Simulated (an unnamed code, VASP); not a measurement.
# One calculation of BaS, two programs

The input POSCAR:

```
BaS
1.0
    3.9863418447      0.0000000000      0.0000000000
    0.0000000000      3.8337582657      0.0000000000
    0.0000000000      0.0000000000      3.8337582657
Ba S
1 1
Direct
    0.0000000000      0.0000000000      0.0000000000
    0.5000000000      0.5000000000      0.5000000000
```

File INCAR.step1:

```
SYSTEM = BaS
PREC = Accurate ; ENCUT = 520
EDIFF = 1E-5 ; ISMEAR = 0
SIGMA = 0.01 ; LREAL = .False.
LASPH = .True. ; NELM = 80
ALGO = Normal ; ISIF = 2
LWAVE = .True. ; LCHARG = .False.
GGA = PE ; NBANDS = 15
```

INCAR.step2

```
SYSTEM = BaS
PREC = Accurate ; ENCUT = 520
EDIFF = 1E-7 ; ISMEAR = 0
SIGMA = 0.01 ; LREAL = .False.
LASPH = .True. ; NELM = 80
ALGO = Normal ; ISIF = 2
LWAVE = .False. ; LCHARG = .False.
GGA = PE ; LHFCALC = .True.
HFSCREEN = 0.2079 ; PRECFOCK = Normal
ISTART = 1 ; NBANDS = 15
```

File KPOINTS:

```
regular mesh
0
Gamma
  4 4 4
  0 0 0
```

Input for the unnamed code:

```yaml
crystal:
  lattice:
    - [3.9863418447, 0.0, 0.0]
    - [0.0, 3.8337582657, 0.0]
    - [0.0, 0.0, 3.8337582657]
  atoms:
    - { symbol: Ba, position: [0.0, 0.0, 0.0] }
    - { symbol: S, position: [0.5, 0.5, 0.5] }
kpoints:
  mp_grid: { grid: [4, 4, 4] }
  band_path:
    path: [[0.0, 0.0, 0.0], [0.0, 0.5, 0.0], [0.5, 0.5, 0.0], [0.5, 0.5, 0.5]]
    npoints: 1
hamiltonian:
  xc: hse06
scf:
  occupations: { method: fixed }
  n_extra_bands: 4
output:
  forces: true
  stress: true
  eigenvalues: true
```

Change from the starting cell: uniaxial_x strain +4.0%.

Alike in both runs: task single point; functional HSE06; k mesh 4 × 4 × 4; no spin polarisation.

|  | VASP | unnamed code |
| --- | --- | --- |
| version | VASP 6.6.1 | unnamed code |
| potentials or method | VASP PAW PBE potentials, release 64 (Ba_sv, S) | plane waves, PAW |
| plane-wave cutoff (eV) | 520 | 420 |
| occupations | gaussian, width 0.01 eV | fixed |
| valence electrons in the cell | 16 | 16 |

|  | VASP | unnamed code | unnamed code less VASP |
| --- | --- | --- | --- |
| gap on the k mesh at the Fermi level (eV) | 2.25 | 2.36 | +0.103 |
| pressure (GPa) | -1.3 | -2.0 | -0.70 |
| traceless stress, the component that is largest in VASP (GPa) | -3.00 | -2.98 | +0.020 |

The unnamed code's warnings: stress exchange threshold loose, stress scf threshold loose.

Spin-orbit coupling is off throughout.

Run times:

- unnamed code: 7.9 s of wall time on 4 threads (processor not recorded), started by `dft run input.yaml --threads 4 --pin off --max-ram 3686MiB --backend cpu --events-out ev --progress --plain --runs-dir out`.

Each run was timed once on a shared host, so it is rough. A run may also have computed things that aren't shown. The unnamed code was a development build.
